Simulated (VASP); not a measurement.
# Mo (Fmmm) in VASP: single point with r2SCAN

Aim: the single point of Mo with r2SCAN.

Program: VASP 6.6.1. These are calculated values, not measurements. Logs are shortened: lines on timing, memory, paths and dates and some standing lists are left out, and cuts for length are marked.

## (1) The cell of the first run

Symmetry: Fmmm, No. 69, orthorhombic system. Conventional cell: a = 3.150 Å, b = 4.411 Å, c = 4.500 Å, α = 90.00°, β = 90.00°, γ = 90.00°. Within 3.6 Å of Mo (site symmetry mmm) lie 14 Mo at 2.71 to 3.15 Å.

## (2) Single point, r2SCAN (strain -0.0200 x Voigt [0, 0, 0, 0, 1, 0])

Contents of POSCAR:

```
Mo
1.0
   -1.5909652985      1.5752131668      1.5909652985
    1.5594610351     -1.5752131668      1.5594610351
    1.5909652985      1.5752131668     -1.5909652985
Mo
1
Direct
    0.0000000000      0.0000000000      0.0000000000
```

Contents of INCAR.step1:

```
SYSTEM = Mo
  PREC = Accurate
  ENCUT = 520
  ISMEAR = 0
  SIGMA = 0.15
  LREAL = .False.
  LASPH = .True.
  NELM = 60
  NBANDS = 13
  GGA = PE
  ALGO = Normal
  EDIFF = 1E-4
  LWAVE = .True.
  LCHARG = .False.
```

Contents of INCAR.step2:

```
SYSTEM = Mo
  PREC = Accurate
  ENCUT = 520
  EDIFF = 1E-6
  ISMEAR = 0
  SIGMA = 0.15
  LREAL = .False.
  LASPH = .True.
  NELM = 60
  ALGO = Normal
  ISIF = 2
  LWAVE = .False.
  LCHARG = .False.
  METAGGA = R2SCAN
  LMIXTAU = .True.
  NBANDS = 13
  ISTART = 1
```

Contents of KPOINTS:

```
Automatic mesh
0
Gamma
  26 26 26
  0 0 0
```

Potentials or basis: VASP PAW PBE potentials, release 64 (Mo_sv).

The run is started by

```bash
> cat potpaw_PBE.64/Mo_sv/POTCAR > POTCAR
> cp INCAR.step1 INCAR
> mpirun -np 1 vasp_std > vasp.out
> cp INCAR.step2 INCAR
> mpirun -np 1 vasp_std > vasp.out
```

OUTCAR:

```text
SYSTEM = Mo
   PREC = Accurate
   ENCUT = 520
   EDIFF = 1E-6
   ISMEAR = 0
   LREAL = .False.
   LASPH = .True.
   NELM = 60
   ISIF = 2
   METAGGA = R2SCAN
   ISTART = 1

 ion  position               nearest neighbor table
   1  0.000  0.000  0.000-

  LATTYP: Found a face centered orthorhombic cell.
 ALAT       =     3.1504263336
 B/A-ratio  =     1.4000714267
 C/A-ratio  =     1.4283556980

  Lattice vectors:

 A1 = (   3.1504263336,   0.0000000000,  -0.0315042634)
 A2 = (   1.5909652985,   1.5752131668,  -1.5909652985)
 A3 = (   1.5594610351,   1.5752131668,   1.5594610351)

Analysis of symmetry for initial positions (statically):
=====================================================================
 Subroutine PRICEL returns:
 Original cell was already a primitive cell.

 Routine SETGRP: Setting up the symmetry group for a
 face centered orthorhombic supercell.

 Subroutine GETGRP returns: Found  8 space group operations
 (whereof  8 operations were pure point group operations)
 out of a pool of  8 trial point group operations.

The static configuration has the point symmetry D_2h.

Analysis of symmetry for dynamics (positions and initial velocities):
=====================================================================
 Subroutine PRICEL returns:
 Original cell was already a primitive cell.

 Routine SETGRP: Setting up the symmetry group for a
 face centered orthorhombic supercell.

 Subroutine GETGRP returns: Found  8 space group operations
 (whereof  8 operations were pure point group operations)
 out of a pool of  8 trial point group operations.

The dynamic configuration has the point symmetry D_2h.

 Subroutine INISYM returns: Found  8 space group operations
 (whereof  8 operations are pure point group operations),
 and found     1 'primitive' translations

----------------------------------------------------------------------------------------

                                     Primitive cell

  volume of cell :      15.6327

  direct lattice vectors                    reciprocal lattice vectors
    -1.590965299  1.575213167  1.590965299     0.003174491  0.317417357  0.317449102
     1.559461035 -1.575213167  1.559461035     0.320623593  0.000000000  0.320623593
     1.590965299  1.575213167 -1.590965299     0.317449102  0.317417357  0.003174491

  length of vectors
     2.746568347  2.710190761  2.746568347     0.448929603  0.453430233  0.448929603

  position of ions in fractional coordinates (direct lattice)
     0.000000000  0.000000000  0.000000000

  ion indices of the primitive-cell ions
   primitive index   ion index
                 1           1

----------------------------------------------------------------------------------------

 KPOINTS: Automatic mesh

Automatic generation of k-mesh.
 Grid dimensions read from file:
 generate k-points for:   26   26   26

 Generating k-lattice:

  Cartesian coordinates                     Fractional coordinates (reciprocal lattice)
     0.000122096  0.012208360  0.012209581     0.038461538  0.000000000  0.000000000
     0.012331677  0.000000000  0.012331677     0.000000000  0.038461538  0.000000000
     0.012209581  0.012208360  0.000122096     0.000000000 -0.000000000  0.038461538

  Length of vectors
     0.017266523  0.017439624  0.017266523

  Shift w.r.t. Gamma in fractional coordinates (k-lattice)
     0.000000000  0.000000000  0.000000000

 Subroutine IBZKPT returns following result:
 ===========================================

 Found   2471 irreducible k-points:

 Following reciprocal coordinates:
            Coordinates               Weight
  0.000000  0.000000  0.000000      1.000000
  0.038462  0.000000  0.000000      8.000000
  0.076923  0.000000  0.000000      8.000000
  0.115385  0.000000  0.000000      8.000000
  0.153846  0.000000  0.000000      8.000000
  0.192308  0.000000 -0.000000      8.000000
[... 16 lines left out ...]
  0.307692  0.038462 -0.000000      8.000000
  0.346154  0.038462  0.000000      8.000000
 [... further k-points ...]
   k-points           NKPTS =   2471   k-points in BZ     NKDIM =   2471   number of bands    NBANDS=     13
   number of dos      NEDOS =    301   number of ions     NIONS =      1
   total plane-waves  NPLWV =   8000
   dimension x,y,z NGX =    20 NGY =   20 NGZ =   20
   dimension x,y,z NGXF=    40 NGYF=   40 NGZF=   40
   ions per type =               1
   NGX,Y,Z   is equivalent  to a cutoff of  12.11, 12.27, 12.11 a.u.
   NGXF,Y,Z  is equivalent  to a cutoff of  24.21, 24.54, 24.21 a.u.
 SYSTEM =  Mo
   PREC   = accura    normal or accurate (medium, high low for compatibility)
   ISTART =      1    job   : 0-new  1-cont  2-samecut
   ICHARG =      0    charge: 1-file 2-atom 10-const
   ISPIN  =      1    spin polarized calculation?
   LNONCOLLINEAR =      F non collinear calculations
   LSORBIT =      F    spin-orbit coupling
   LASPH  =      T    aspherical Exc in radial PAW
   ENCUT  =  520.0 eV  38.22 Ry    6.18 a.u.   5.11  5.04  5.11*2*pi/ulx,y,z
   NELM   =     60;   NELMIN=  2; NELMDL=  0     # of ELM steps
   EDIFF  = 0.1E-05   stopping-criterion for ELM
   LREAL  =      F    real-space projection
   EDIFFG = 0.1E-04   stopping-criterion for IOM
   NSW    =      0    number of steps for IOM
   IBRION =     -1    ionic relax: 0-MD 1-quasi-New 2-CG
   NFREE  =      0    steps in history (QN), initial steepest desc. (CG)
   ISIF   =      2    stress and relaxation
   ISYM   =      2    0-nonsym 1-usesym 2-fastsym
   POTIM  = 0.5000    time-step for ionic-motion
   TEBEG  =    0.0;   TEEND  =   0.0 temperature during run
   PSTRESS=    0.0 pullay stress
   NELECT =      14.0000    total number of electrons
   NUPDOWN=      -1.0000    fix difference up-down
   EMIN   =  10.00;   EMAX   =-10.00  energy-range for DOS
   EFERMI =   0.00;   METHOD = LEGACY
   ISMEAR =     0;   SIGMA  =   0.15  broadening in eV -4-tet -1-fermi 0-gaus
   EFERMI_NEDOS =   21; number of points for ismear=-14 and -15
   IALGO  =     38    algorithm
   IMIX   =      4    mixing-type and parameters
     AMIX     =   0.40;   BMIX     =  1.00
     AMIX_MAG =   1.60;   BMIX_MAG =  1.00
  volume/ion in A,a.u.               =      15.63       105.49
  Fermi-wavevector in a.u.,A,eV,Ry     =   1.577996  2.981981 33.879492  2.490072
  Thomas-Fermi vector in A             =   2.678594
   LORBIT       =      0    0 simple, 1 ext, 2 COOP (PROOUT), +10 PAW based schemes
   METAGGA = R2SCAN    functional components
   LHFCALC =     F    Hartree Fock is set to
   AEXX    =    0.0000 exact exchange contribution
   IVDW    =     0    specifies the selected vdW correction
   LEPSILON=     F    determine dielectric tensor
   LRPA    =     F    only Hartree local field effects (RPA)
 non-spin polarized calculation
 Gauss-broadening in eV      SIGMA  =   0.15
  energy-cutoff  :      520.00
  volume of cell :       15.63
 maximum number of plane-waves:       435
   NGX = 11   NGY =  9   NGZ = 11

 number of electron      14.0000002 magnetization

 Free energy of the ion-electron system (eV)
  ---------------------------------------------------
  ext. energy  EPLUGINS =         0.00000000
  ---------------------------------------------------
  free energy    TOTEN  =       -26.08013262 eV

  energy without entropy =      -26.07474658  energy(sigma->0) =      -26.07743960

 E-fermi :  12.5501     XC(G=0): -14.6361

 val. band max:       12.5455662275   @ k =  -0.1923   0.1154   0.1923
 cond. band min:      12.5538940196   @ k =   0.3462  -0.3077   0.2308
 fundamental gap:      0.0083277921
 Fermi energy:        12.5500767603

 k-point     1 :       0.0000    0.0000    0.0000
  band No.  band energies     occupation
      1     -50.6767      2.00000
      2     -23.1783      2.00000
      3     -23.1467      2.00000
      4     -23.1172      2.00000
      5       4.8865      2.00000
      6      10.9509      2.00000
      7      11.1142      2.00000
      8      11.2987      2.00000
      9      14.4637      0.00000
     10      14.4751      0.00000
     11      27.8583      0.00000
     12      28.0467      0.00000
     13      28.2335      0.00000

 k-point     2 :       0.0385    0.0000    0.0000
  band No.  band energies     occupation
      1     -50.6726      2.00000
      2     -23.1896      2.00000
      3     -23.1586      2.00000
      4     -23.1250      2.00000
      5       4.9561      2.00000
      6      10.9493      2.00000
      7      11.1255      2.00000
      8      11.3073      2.00000
      9      14.4041      0.00000
     10      14.4725      0.00000
     11      27.9592      0.00000
     12      28.1452      0.00000
     13      28.3423      0.00000

 k-point     3 :       0.0769    0.0000    0.0000
  band No.  band energies     occupation
      1     -50.6603      2.00000
      2     -23.2449      2.00000
      3     -23.1837      2.00000
      4     -23.1352      2.00000
      5       5.1602      2.00000
      6      10.8931      2.00000
      7      11.1202      2.00000
      8      11.4221      2.00000
      9      14.2426      0.00000
     10      14.4737      0.00000
     11      28.1775      0.00000
     12      28.4625      0.00000
     13      28.6763      0.00000
[... 305 lines left out ...]
 k-point    23 :       0.3077    0.0385   -0.0000
  band No.  band energies     occupation
      1     -50.4603      2.00000
      2     -24.2789      2.00000
      3     -23.5021      2.00000
      4     -23.1638      2.00000
      5       7.3097      2.00000
      6       9.4639      2.00000
      7      11.5546      2.00000
      8      14.0875      0.00000
      9      14.8426      0.00000
     10      15.2942      0.00000
     11      26.8287      0.00000
     12      27.7951      0.00000
     13      34.3486      0.00000

 k-point    24 :       0.3462    0.0385    0.0000
  band No.  band energies     occupation
      1     -50.4311      2.00000
      2     -24.4194      2.00000
      3     -23.5492      2.00000
      4     -23.1654      2.00000
      5       7.2497      2.00000
      6       9.2785      2.00000
      7      12.1822      1.99948
      8      14.2656      0.00000
      9      14.9592      0.00000
     10      16.0565      0.00000
     11      26.2063      0.00000
     12      26.8354      0.00000
     13      33.2230      0.00000

 [... further k-points ...]

------------------------ aborting loop because EDIFF is reached ----------------------------------------

  FORCE on cell =-STRESS in cart. coord.  units (eV):
  Direction    XX          YY          ZZ          XY          YZ          ZX
  --------------------------------------------------------------------------------------
  -------------------------------------------------------------------------------------
  Total        0.1253904      0.1289571      0.1253904     -0.0000000      0.0000000      0.2161526
  in kB       12.8511043     13.2166427     12.8511043     -0.0000000      0.0000000     22.1532052
  external PRESSURE =      12.9729504 kB  Pullay stress =       0.0000000 kB

 VOLUME and BASIS-vectors are now :
 -----------------------------------------------------------------------------
  energy-cutoff  :      520.00
  volume of cell :       15.63
      direct lattice vectors                 reciprocal lattice vectors
    -1.590965299  1.575213167  1.590965299     0.003174491  0.317417357  0.317449102
     1.559461035 -1.575213167  1.559461035     0.320623593  0.000000000  0.320623593
     1.590965299  1.575213167 -1.590965299     0.317449102  0.317417357  0.003174491

 POSITION                                       TOTAL-FORCE (eV/Angst)
 -----------------------------------------------------------------------------------
      0.00000      0.00000      0.00000        -0.000000      0.000000      0.000000
 -----------------------------------------------------------------------------------
    total drift:                                0.000000     -0.000000      0.000000

  FREE ENERGIE OF THE ION-ELECTRON SYSTEM (eV)
  ---------------------------------------------------
  free  energy   TOTEN  =       -26.0801326243 eV

  energy  without entropy=      -26.0747465836  energy(sigma->0) =      -26.07743960
```

Wall time 9.2 min (1 thread of Intel Xeon 6975P-C (Granite Rapids), shared host); peak memory 0.53 GiB.

What came out:

```yaml
Free_energy: -26.0801 eV
Pressure: 1.3 GPa
Band_gap_on_the_k_mesh: zero (bands 7 and 8 overlap by 5.29 eV)
```

Caveat: the cell differs from its parent crystal (strain -0.0200 x Voigt [0, 0, 0, 0, 1, 0]); the PAW data sets were made with another functional, which shifts forces and pressure a little.
